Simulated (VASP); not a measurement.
# Bi2Te3 (P-1) in VASP: single point with PBEsol

Aim: the single point of Bi2Te3 with PBEsol.

Program: VASP 6.6.1. These are calculated values, not measurements. Logs are shortened: lines on timing, memory, paths and dates and some standing lists are left out, and cuts for length are marked.

## Step 1: The cell of the first run

The typed cell holds 5 atoms: a = 10.588 Å, b = 10.443 Å, c = 10.404 Å, α = 23.97°, β = 24.42°, γ = 24.07°.

## Step 2: Single point, PBEsol (equal xy, yz and zx shear strains of +3 %)

INCAR

```
SYSTEM = Bi2Te3
  PREC = Accurate
  ENCUT = 520
  EDIFF = 1E-6
  ISMEAR = -1
  SIGMA = 0.08
  LREAL = .False.
  LASPH = .True.
  NELM = 60
  ALGO = Normal
  ISIF = 2
  LWAVE = .False.
  LCHARG = .False.
  GGA = PS
  NBANDS = 32
```

KPOINTS

```
Automatic mesh
0
Gamma
  7 7 7
  0 0 0
```

POSCAR

```
Bi2Te3
1.0
    2.3644775503      1.4515095211     10.2175569503
   -2.0215235665      1.3857195043     10.1517669336
    0.1145011661     -2.3797738754     10.1276861161
Bi Te
2 3
Direct
    0.4000000000      0.4000000000      0.4000000000
    0.6000000000      0.6000000000      0.6000000000
    0.0000000000      0.0000000000      0.0000000000
    0.2095000000      0.2095000000      0.2095000000
    0.7905000000      0.7905000000      0.7905000000
```

Potentials or basis: VASP PAW PBE potentials, release 64 (Bi_d, Te).

Launch:

```
> cat potpaw_PBE.64/Bi_d/POTCAR potpaw_PBE.64/Te/POTCAR > POTCAR
> mpirun -np 1 vasp_std > vasp.out
```

OUTCAR:

```text
SYSTEM = Bi2Te3
   PREC = Accurate
   ENCUT = 520
   EDIFF = 1E-6
   ISMEAR = -1
   LREAL = .False.
   LASPH = .True.
   NELM = 60
   ISIF = 2
   GGA = PS

 ion  position               nearest neighbor table
   1  0.400  0.400  0.400-   5 3.04   5 3.06   5 3.12   3 3.21   3 3.24   3 3.30
   2  0.600  0.600  0.600-   4 3.04   4 3.06   4 3.12   3 3.21   3 3.24   3 3.30
   3  0.000  0.000  0.000-   2 3.21   1 3.21   1 3.24   2 3.24   2 3.30   1 3.30
   4  0.209  0.209  0.209-   2 3.04   2 3.06   2 3.12   5 3.59   5 3.64
   5  0.791  0.791  0.791-   1 3.04   1 3.06   1 3.12   4 3.59   4 3.64

  LATTYP: Found a triclinic cell.
 ALAT       =     4.3869878561
 B/A-ratio  =     0.9868313715
 C/A-ratio  =     2.5532919977
 COS(alpha) =     0.0032494294
 COS(beta)  =     0.3710582144
 COS(gamma) =     0.4801591939

  Lattice vectors:

 A1 = (   4.3860011168,   0.0657900168,   0.0657900167)
 A2 = (   2.1360247326,  -3.7654933797,  -0.0240808175)
 A3 = (   4.2714999507,   2.4455638922, -10.0618960994)

Analysis of symmetry for initial positions (statically):
=====================================================================
 Subroutine PRICEL returns:
 Original cell was already a primitive cell.

 Routine SETGRP: Setting up the symmetry group for a
 triclinic supercell.

 Subroutine GETGRP returns: Found  2 space group operations
 (whereof  2 operations were pure point group operations)
 out of a pool of  2 trial point group operations.

The static configuration has the point symmetry S_2 .

Analysis of symmetry for dynamics (positions and initial velocities):
=====================================================================
 Subroutine PRICEL returns:
 Original cell was already a primitive cell.

 Routine SETGRP: Setting up the symmetry group for a
 triclinic supercell.

 Subroutine GETGRP returns: Found  2 space group operations
 (whereof  2 operations were pure point group operations)
 out of a pool of  2 trial point group operations.

The dynamic configuration has the point symmetry S_2 .

 Subroutine INISYM returns: Found  2 space group operations
 (whereof  2 operations are pure point group operations),
 and found     1 'primitive' translations

[... 95 lines left out ...]
   LNONCOLLINEAR =      F non collinear calculations
   LSORBIT =      F    spin-orbit coupling
   LASPH  =      T    aspherical Exc in radial PAW
   ENCUT  =  520.0 eV  38.22 Ry    6.18 a.u.  19.69 19.42 19.34*2*pi/ulx,y,z
   NELM   =     60;   NELMIN=  2; NELMDL= -5     # of ELM steps
   EDIFF  = 0.1E-05   stopping-criterion for ELM
   LREAL  =      F    real-space projection
   EDIFFG = 0.1E-04   stopping-criterion for IOM
   NSW    =      0    number of steps for IOM
   IBRION =     -1    ionic relax: 0-MD 1-quasi-New 2-CG
   NFREE  =      0    steps in history (QN), initial steepest desc. (CG)
   ISIF   =      2    stress and relaxation
   ISYM   =      2    0-nonsym 1-usesym 2-fastsym
   POTIM  = 0.5000    time-step for ionic-motion
   TEBEG  =    0.0;   TEEND  =   0.0 temperature during run
   PSTRESS=    0.0 pullay stress
   NELECT =      48.0000    total number of electrons
   NUPDOWN=      -1.0000    fix difference up-down
   EMIN   =  10.00;   EMAX   =-10.00  energy-range for DOS
   EFERMI =   0.00;   METHOD = LEGACY
   ISMEAR =    -1;   SIGMA  =   0.08  broadening in eV -4-tet -1-fermi 0-gaus
   EFERMI_NEDOS =   21; number of points for ismear=-14 and -15
   IALGO  =     38    algorithm
   IMIX   =      4    mixing-type and parameters
     AMIX     =   0.40;   BMIX     =  1.00
     AMIX_MAG =   1.60;   BMIX_MAG =  1.00
  volume/ion in A,a.u.               =      33.85       228.42
  Fermi-wavevector in a.u.,A,eV,Ry     =   1.075600  2.032589 15.740778  1.156915
  Thomas-Fermi vector in A             =   2.211461
   LORBIT       =      0    0 simple, 1 ext, 2 COOP (PROOUT), +10 PAW based schemes
   GGA     = PS    functional components
   LHFCALC =     F    Hartree Fock is set to
   AEXX    =    0.0000 exact exchange contribution
   IVDW    =     0    specifies the selected vdW correction
   LEPSILON=     F    determine dielectric tensor
   LRPA    =     F    only Hartree local field effects (RPA)
 non-spin polarized calculation
  energy-cutoff  :      520.00
  volume of cell :      169.24
 maximum number of plane-waves:      4585
   NGX = 39   NGY = 39   NGZ = 39

 number of electron      48.0000004 magnetization

 Free energy of the ion-electron system (eV)
  ---------------------------------------------------
  ext. energy  EPLUGINS =         0.00000000
  ---------------------------------------------------
  free energy    TOTEN  =       -20.25288531 eV

  energy without entropy =      -20.25045143  energy(sigma->0) =      -20.25166837

 E-fermi :   6.1767     XC(G=0):  -9.4951

 val. band max:        6.0766492639   @ k =   0.0000   0.0000   0.0000
 cond. band min:       6.2728906475   @ k =   0.0000   0.0000   0.0000
 fundamental gap:      0.1962413836
 Fermi energy:         6.1767140151

 k-point     1 :       0.0000    0.0000    0.0000
  band No.  band energies     occupation
      1     -17.0448      2.00000
      2     -17.0436      2.00000
      3     -17.0408      2.00000
      4     -17.0397      2.00000
      5     -17.0329      2.00000
      6     -17.0322      2.00000
[... 829 lines left out ...]
     31      10.9193      0.00000
     32      11.2395      0.00000

 [... further k-points ...]

------------------------ aborting loop because EDIFF is reached ----------------------------------------

  FORCE on cell =-STRESS in cart. coord.  units (eV):
  Direction    XX          YY          ZZ          XY          YZ          ZX
  --------------------------------------------------------------------------------------
  -------------------------------------------------------------------------------------
  Total        0.3583047     -1.2024246     -0.7432674     -0.1673467     -1.6479124     -0.9240976
  in kB        3.3919486    -11.3829448     -7.0362598     -1.5842144    -15.6002262     -8.7481175
  external PRESSURE =      -5.0090854 kB  Pullay stress =       0.0000000 kB

 VOLUME and BASIS-vectors are now :
 -----------------------------------------------------------------------------
  energy-cutoff  :      520.00
  volume of cell :      169.24
      direct lattice vectors                 reciprocal lattice vectors
     2.364477550  1.451509521 10.217556950     0.225668244  0.127837438  0.027487515
    -2.021523566  1.385719504 10.151766934    -0.230530248  0.134579288  0.034229364
     0.114501166 -2.379773875 10.127686116     0.003407611 -0.263871120  0.036697052

 POSITION                                       TOTAL-FORCE (eV/Angst)
 -----------------------------------------------------------------------------------
      0.18298      0.18298     12.19880         0.042320      0.078371      0.040211
      0.27447      0.27447     18.29821        -0.042320     -0.078371     -0.040211
      0.00000      0.00000      0.00000         0.000000      0.000000     -0.000000
      0.09584      0.09584      6.38912         0.104875      0.191864      0.091280
      0.36162      0.36162     24.10789        -0.104875     -0.191864     -0.091280
 -----------------------------------------------------------------------------------
    total drift:                               -0.000000     -0.000000     -0.000000

  FREE ENERGIE OF THE ION-ELECTRON SYSTEM (eV)
  ---------------------------------------------------
  free  energy   TOTEN  =       -20.2528853059 eV

  energy  without entropy=      -20.2504514306  energy(sigma->0) =      -20.25166837
```

Run time: 1.9 h. Hardware: 1 thread of Oxide Virtual Turin-like, shared host; peak memory 1.4 GiB.

Results:

```
Free energy            : -20.2529 eV
Pressure               : -0.5 GPa
Largest force          : 0.237 eV/Å
Band gap on the k mesh : 0.20 eV
```

Forces on the atoms (eV/Å):
```
Bi   0.042  0.078  0.040
Bi  -0.042 -0.078 -0.040
Te   0.000  0.000  0.000
Te   0.105  0.192  0.091
Te  -0.105 -0.192 -0.091
```

Stress tensor (GPa, compression positive):
```
 0.34 -0.16 -0.87
-0.16 -1.14 -1.56
-0.87 -1.56 -0.70
```

Caveat: the cell differs from its parent crystal (equal xy, yz and zx shear strains of +3 %); the PAW data sets were made with another functional, which shifts forces and pressure a little; spin-orbit coupling is left out, which moves the levels of the heavy elements. A k mesh can miss the band edges.
